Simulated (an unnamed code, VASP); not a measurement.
One calculation of GdN, two programs

```
Gd N
1.0
     3.94669    0.00000    0.00000
    -1.97334    3.41793    0.00000
     0.00000    0.00000    4.72967
Gd N
2 2
Cartesian
  1.9733 1.1393 3.5473
  0.0000 2.2786 1.1824
  1.9733 1.1393 1.1824
  0.0000 2.2786 3.5473
```

Change from the starting cell: species swapped into the MgO type (P6_3/mmc, No. 194).

Alike in both runs: task relaxation of cell and atoms; functional PBE; k mesh 6 × 6 × 4; occupations gaussian, width 0.1 eV; collinear spin.

|  | VASP | unnamed code |
| --- | --- | --- |
| version | VASP 6.6.1 | unnamed code |
| potentials or method | VASP PAW PBE potentials, release 64 (Gd, N) | scalar-relativistic, plane waves, PAW |
| plane-wave cutoff (eV) | 600 | 420 |
| valence electrons in the cell | 46 | 46 |

The unnamed code gave:

- gap on the k mesh at the Fermi level, each at its own relaxed structure (eV): 0.75
- net moment per atom (μB): 0.00
- size of the moment on the site where the two differ most (μB): 6.80
- relaxed volume (Å³/atom): 18.09
- relaxed length of the cell vector where the two differ most in proportion (Å): 5.015

Which values does VASP return?

gap on the k mesh at the Fermi level, each at its own relaxed structure (eV): 0.76; net moment per atom (μB): 0.00; size of the moment on the site where the two differ most (μB): 6.77; relaxed volume (Å³/atom): 18.14; relaxed length of the cell vector where the two differ most in proportion (Å): 5.020.

Site moments also hang on the region over which each program counts them.

Spin-orbit coupling is off throughout.

How long it took:

- unnamed code: 177 s of wall time on 1 thread of an AMD EPYC (Zen 3), started by `dft run input.yaml --threads 1 --pin off --max-ram 2560MiB --backend cpu --events-out ev --progress --plain --runs-dir out`.

Each run was timed once on a shared host, so it is rough. The unnamed code's time covers its whole relaxation, of 7 steps. The unnamed code was a development build.
